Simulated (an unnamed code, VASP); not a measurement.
# Ti3Br: VASP beside the unnamed code

```
Ti Br
1.0
     3.34181    0.00000    0.00000
     0.00000    3.34181    0.00000
     0.00000    0.00000    6.77254
Ti Br
3 1
Direct
  0.00000 0.00000 0.74742
  0.00000 0.00000 0.25258
  0.50000 0.50000 0.00000
  0.50000 0.50000 0.50000
```

Change from the starting cell: species swapped into the MnFe3 type (P4/mmm, No. 123).

Alike in both runs: task single point; functional PBE; k mesh 6 × 6 × 4; occupations gaussian, width 0.1 eV; collinear spin.

|  | VASP | unnamed code |
| --- | --- | --- |
| version | VASP 6.6.1 | unnamed code |
| potentials or method | VASP PAW PBE potentials, release 64 (Ti_sv, Br) | scalar-relativistic, plane waves, PAW |
| plane-wave cutoff (eV) | 520 | 420 |
| valence electrons in the cell | 43 | 43 |

The unnamed code gave:

- gap on the k mesh at the Fermi level (eV): none
- pressure (GPa): -5.7
- traceless stress, the component that is largest in VASP (GPa): 0.14
- rms of the force components (eV/Å): 0.361
- net moment per atom (μB): 0.00

Problem. Which values does VASP return?

Solution. gap on the k mesh at the Fermi level (eV): none; pressure (GPa): -5.7; traceless stress, the component that is largest in VASP (GPa): 0.13; rms of the force components (eV/Å): 0.365; net moment per atom (μB): 0.00.

Atom by atom the forces differ by 0.004 eV/Å (rms over components). A gap of «none» marks a metal or a gap that the smearing closes. The unnamed code's warnings: seeded moment not kept.

How long it took:

- unnamed code: 4.7 s of wall time on 1 thread of an AMD EPYC 9R45 (Zen 5), started by `dft run input.yaml --threads 1 --pin off --max-ram 2560MiB --backend cpu --events-out ev --progress --plain --runs-dir out`.

Each time is that of a single run on a shared host, so it is rough. A time includes anything else that the run computed. The unnamed code was a development build. These times show the scale of the cost.
